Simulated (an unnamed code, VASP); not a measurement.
# TiSi2: VASP beside the unnamed code

INCAR

```
SYSTEM = TiSi2
PREC = Accurate ; ENCUT = 520
EDIFF = 1E-8 ; ISMEAR = -1
SIGMA = 0.08 ; LREAL = .False.
LASPH = .True. ; NELM = 60
ALGO = Normal ; ISIF = 2
LWAVE = .False. ; LCHARG = .False.
GGA = PS ; LEFG = .True.
NBANDS = 29
```

Contents of KPOINTS:

```
regular mesh
0
Gamma
  8 8 8
  0 0 0
```

File POSCAR:

```
TiSi2
1.0
    0.0837950000      4.1606150000      4.3026800000
    2.4291150000      0.0664800000      4.2853650000
    2.4276800000      4.1418650000      0.0650450000
Ti Si
2 4
Direct
    0.7500000000      0.7500000000      0.7500000000
    0.5000000000      0.5000000000      0.5000000000
    0.0830000000      0.4170000000      0.0830000000
    0.4170000000      0.0830000000      0.4170000000
    0.1670000000      0.8330000000      0.1670000000
    0.8330000000      0.1670000000      0.8330000000
```

Input for the unnamed code:

```yaml
crystal:
  lattice:
    - [0.083795, 4.160615, 4.30268]
    - [2.429115, 0.06648, 4.285365]
    - [2.42768, 4.141865, 0.065045]
  atoms:
    - { symbol: Ti, position: [0.75, 0.75, 0.75] }
    - { symbol: Ti, position: [0.5, 0.5, 0.5] }
    - { symbol: Si, position: [0.083, 0.417, 0.083] }
    - { symbol: Si, position: [0.417, 0.083, 0.417] }
    - { symbol: Si, position: [0.167, 0.833, 0.167] }
    - { symbol: Si, position: [0.833, 0.167, 0.833] }
kpoints:
  mp_grid: { grid: [8, 8, 8] }
scf:
  occupations: { method: fermi_dirac, width: 0.08 }
hamiltonian:
  xc: pbesol
  pseudopotentials: { kind: paw }
output:
  forces: true
  stress: true
  eigenvalues: true
  efg: { contact_densities: true }
  write_density: true
  write_potential: true
  elf: true
  volumetric_format: npy
```

Change from the starting cell: equal xy, yz and zx shear strains of +2 %, PAW files.

Alike in both runs: task electric field gradients; functional PBEsol; k mesh 8 × 8 × 8; occupations fermi-dirac, width 0.08 eV; no spin polarisation.

|  | VASP | unnamed code |
| --- | --- | --- |
| version | VASP 6.6.1 | unnamed code |
| potentials or method | VASP PAW PBE potentials, release 64 (Ti_sv, Si) | PAW with the unnamed code's default frozen-core files, scalar-relativistic |
| plane-wave cutoff (eV) | 520 | 420 |
| valence electrons in the cell | 40 | 40 |

```tsv
	VASP	unnamed code	unnamed code less VASP
pressure (GPa)	-1.4	-1.5	-0.13
traceless stress, the component that is largest in VASP (GPa)	-3.13	-3.12	+0.005
rms of the force components (eV/Å)	0.117	0.116	-0.0003
size of Vzz on the site where it differs most (V/Å²)	13.4	14.3	+0.89
```

VASP's potentials were made for PBE, not for PBEsol. Atom by atom the forces differ by 0.000 eV/Å (rms over components). With one functional, cell and mesh, what is left measures potentials, basis and numerics.

Run times:

- unnamed code: 27 s of wall time on 2 threads of an Arm Neoverse V1, started by `dft run input.yaml --threads 2 --pin off --max-ram 8192MiB --backend cpu --events-out ev --progress --plain --runs-dir out`.

Each run was timed once on a host shared with other jobs, which can slow it. A run may also have computed things that aren't shown. The unnamed code was a development build.
